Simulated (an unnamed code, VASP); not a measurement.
# Be2P in VASP and in the unnamed code

```
Be P
1.0
     1.71634    0.99093    7.41333
    -1.71634    0.99093    7.41333
     0.00000   -1.98186    7.41333
Be P
4 2
Direct
  0.13950 0.13950 0.13950
  0.95319 0.95319 0.95319
  0.86064 0.86064 0.86064
  0.04794 0.04794 0.04794
  0.76135 0.76135 0.76135
  0.57357 0.57357 0.57357
```

Change from the starting cell: the structure that the rattled cell fell into.

Alike in both runs: functional PBE; k mesh 12 × 12 × 12; occupations gaussian, width 0.1 eV; no spin polarisation.

The unnamed code relaxed the structure, and its values are those at the end. VASP's run is a single point on that final structure, the one shown.

```csv
,VASP,unnamed code
version,VASP 6.6.1,unnamed code
potentials or method,"VASP PAW PBE potentials, release 64 (Be, P)","scalar-relativistic, plane waves, PAW"
plane-wave cutoff (eV),520,420
valence electrons in the cell,18,18
```

```csv
,VASP,unnamed code,unnamed code less VASP
gap on the k mesh at the Fermi level (eV),none,none,-
pressure (GPa),0.0,0.0,-0.03
rms of the force components (eV/Å),0.006,0.004,-0.0018
```

A gap of «none» marks a metal or a gap that the smearing closes. With one functional, cell and mesh, what is left measures potentials, basis and numerics.

Cost of the runs:

- unnamed code: 100 s of wall time on 1 thread of an Arm Neoverse V2, started by `dft run input.yaml --threads 1 --pin off --max-ram 2048MiB --backend cpu --events-out ev --progress --plain --runs-dir out`.

Each time is that of a single run on a shared host, so it is rough. The unnamed code's time covers its whole relaxation, of 4 steps. The unnamed code was a development build. These times show the scale of the cost.
